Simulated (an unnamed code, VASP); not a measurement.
## One calculation of Si, two programs

```
CELL_PARAMETERS angstrom
0.07863 2.71909 2.71909
2.71909 0.07863 2.71909
2.71909 2.71909 0.07863
ATOMIC_POSITIONS crystal
Si 0.00195 0.00195 0.00195
Si 0.24805 0.24805 0.24805
```

Change from the starting cell: epitaxial_111 strain -3.0%.

Alike in both runs: task single point; functional r2SCAN; k mesh 8 × 8 × 8; no spin polarisation.

|  | VASP | unnamed code |
| --- | --- | --- |
| version | VASP 6.6.1 | unnamed code |
| potentials or method | VASP PAW PBE potentials, release 64 (Si) | plane waves, PAW |
| plane-wave cutoff (eV) | 520 | 500 |
| occupations | gaussian, width 0.01 eV | fixed |
| valence electrons in the cell | 8 | 8 |

|  | VASP | unnamed code | unnamed code less VASP |
| --- | --- | --- | --- |
| gap on the k mesh at the Fermi level (eV) | 0.44 | 0.42 | -0.014 |
| pressure (GPa) | 4.8 | 5.1 | +0.26 |
| traceless stress, the component that is largest in VASP (GPa) | -2.55 | -2.52 | +0.027 |
| rms of the force components (eV/Å) | 0.004 | 0.001 | -0.0024 |

VASP's potentials were made for PBE, not for r2SCAN. Atom by atom the forces differ by 0.002 eV/Å (rms over components).

Run times:

- unnamed code: 1.6 s of wall time on 2 threads of an AMD EPYC 7R13 (Zen 3), started by `dft run input.yaml --threads 2 --pin off --max-ram 20275MiB --backend cpu --events-out ev --progress --plain --runs-dir out`.

Each time is that of a single run on a shared host, so it is rough. A time includes anything else that the run computed. The unnamed code was a development build. These times show the scale of the cost.
